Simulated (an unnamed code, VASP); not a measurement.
# Two plane-wave programs on TlS

```
Tl S
1.0
     3.59564    0.00000    0.00000
     0.00000    3.59564    0.00000
     0.00000    0.00000    3.59564
Tl S
1 1
Direct
  0.50000 0.50000 0.50000
  0.00000 0.00000 0.00000
```

Alike in both runs: task relaxation of cell and atoms; functional LDA; k mesh 6 × 6 × 6; occupations fermi-dirac, width 0.05 eV; no spin polarisation.

|  | VASP | unnamed code |
| --- | --- | --- |
| version | VASP 6.6.1 | unnamed code |
| potentials or method | VASP PAW LDA potentials, release 64 (Tl_d, S), cutoff 500 eV | plane waves, PAW |
| valence electrons in the cell | 19 | 19 |

```csv
,VASP,unnamed code,unnamed code less VASP
relaxed volume (Å³/atom),20.97,20.98,+0.003
relaxed length of the cell vector where the two differ most in proportion (Å),3.475,3.475,+0.0002
```

LDA's correlation is that of Perdew and Zunger in VASP and of Perdew and Wang (1992) in the unnamed code.

Neither program's run includes spin-orbit coupling.
